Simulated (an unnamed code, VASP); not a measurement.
Na in VASP and in the unnamed code

The input INCAR:

```
SYSTEM = Na
  PREC = Accurate
  ENCUT = 500
  EDIFF = 1E-6
  ISMEAR = -5
  SIGMA = 0.1
  LREAL = .FALSE.
  LASPH = .TRUE.
  NELM = 200
  ALGO = Normal
  ISIF = 2
  LWAVE = .FALSE.
  LCHARG = .TRUE.
  ISPIN = 2
  MAGMOM = 0.5
  LORBIT = 11
  GGA = B5
  ALDAX = 1.0
  AGGAX = 1.0
  AGGAC = 1.0
  ALDAC = 0.0
  LELF = .TRUE.
  LVHAR = .TRUE.
  NBANDS = 14
  GGA_COMPAT = .FALSE.
```

The input KPOINTS:

```
Automatic mesh
0
G
  9 9 9
  0 0 0
```

File POSCAR:

```
Na
1.0
   -2.1410000000      2.1410000000      2.1410000000
    2.1410000000     -2.1410000000      2.1410000000
    2.1410000000      2.1410000000     -2.1410000000
Na
1
Direct
    0.0000000000      0.0000000000      0.0000000000
```

Contents of input.yaml:

```yaml
crystal:
  lattice:
    - [-2.141, 2.141, 2.141]
    - [2.141, -2.141, 2.141]
    - [2.141, 2.141, -2.141]
  atoms:
    - { symbol: Na, position: [0.0, 0.0, 0.0], spin: 0.5 }
hamiltonian:
  xc: blyp
  pseudopotentials: { kind: nc, source: spms }
magnetization:
  spin_polarized: true
kpoints:
  mp_grid: { grid: [9, 9, 9] }
scf:
  occupations: { method: tetrahedron }
output:
  forces: true
  stress: true
```

Alike in both runs: task single point; functional BLYP; k mesh 9 × 9 × 9; occupations tetrahedron; collinear spin.

|  | VASP | unnamed code |
| --- | --- | --- |
| version | VASP 6.6.1 | unnamed code |
| potentials or method | VASP PAW PBE potentials, release 64 (Na_pv) | SPMS NC |
| plane-wave cutoff (eV) | 500 | 653 |
| valence electrons in the cell | 7 | 9 |

VASP gave:

- gap on the k mesh at the Fermi level (eV): none
- pressure (GPa): -0.4
- net moment per atom (μB): 0.00

Q: Estimate the unnamed code's values.

A: gap on the k mesh at the Fermi level (eV): none; pressure (GPa): -0.3; net moment per atom (μB): 0.00.

VASP's potentials were made for PBE, not for BLYP. A gap of «none» marks a metal or a gap that the smearing closes. With one functional, cell and mesh, what is left measures potentials, basis and numerics. VASP's potentials hold 7 valence electrons a cell and the unnamed code's 9, so a difference there can come from the potentials and not from the codes.

Noted on the unnamed code's run: the potentials were made for another functional, which shifts forces and pressure.

Run times:

- unnamed code: 2.6 s of wall time on 2 threads of an Arm Neoverse V1, started by `dft run input.yaml --threads 2 --pin off --max-ram 5120MiB --backend cpu --events-out ev --progress --plain --runs-dir out`.

Each time is that of a single run on a host shared with other jobs, which can slow it. A run may also have computed things that aren't shown. The unnamed code was a development build. These times show the scale of the cost.
